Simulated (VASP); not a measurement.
Input of a VASP 6.6.1 run:

Contents of POSCAR:

```
SnTe
1.0
    0.0000000000      3.1682712016      3.1682712016
    3.1682712016      0.0000000000      3.1682712016
    3.1682712016      3.1682712016      0.0000000000
Sn Te
1 1
Direct
    0.0000000000      0.0000000000      0.0000000000
    0.5000000000      0.5000000000      0.5000000000
```

Contents of INCAR.step1:

```
ALGO = Normal ; EDIFF = 1E-5
ENCUT = 550 ; GGA = PE
GGA_COMPAT = False ; ISMEAR = -1
LASPH = True ; LCHARG = False
LREAL = False ; LWAVE = True
NBANDS = 17 ; NELM = 120
PREC = Accurate ; SIGMA = 0.03
```

The input INCAR.step2:

```
ALGO = Normal ; BPARAM = 11.95
CPARAM = 0.0093 ; EDIFF = 1E-6
ENCUT = 550 ; GGA_COMPAT = False
ISIF = 2 ; ISMEAR = -1
ISTART = 1 ; IVDW_NL = 2
LASPH = True ; LCHARG = True
LELF = True ; LMIXTAU = True
LREAL = False ; LUSE_VDW = True
LVHAR = True ; LWAVE = False
METAGGA = R2SCAN ; NBANDS = 17
NELM = 120 ; PREC = Accurate
SIGMA = 0.03
```

File KPOINTS:

```
k-points
0
Gamma
  8 8 8
```

Potentials or basis: VASP PAW PBE potentials, release 64 (Sn_d, Te).

Run with:

```sh
$ cat potpaw_PBE.64/Sn_d/POTCAR potpaw_PBE.64/Te/POTCAR > POTCAR
$ cp INCAR.step1 INCAR
$ mpirun -np 1 vasp_std > vasp.out
$ cp INCAR.step2 INCAR
$ mpirun -np 1 vasp_std > vasp.out
```

Problem. Estimate the pressure.

Solution. 0.1 GPa.

Problem. Estimate the band gap on the k mesh.

Solution. 0.06 eV.

Caveat: semilocal functionals underestimate gaps, and a narrow one can read as zero; the PAW data sets were made with another functional, which shifts forces and pressure a little; spin-orbit coupling is left out, which moves the levels of the heavy elements. A k mesh can miss the band edges.

Time and hardware: the VASP run behind this (2 atoms in its input) took 2.9 min on one MPI rank of Intel Xeon 8481C. The host was shared, so the time is rough.
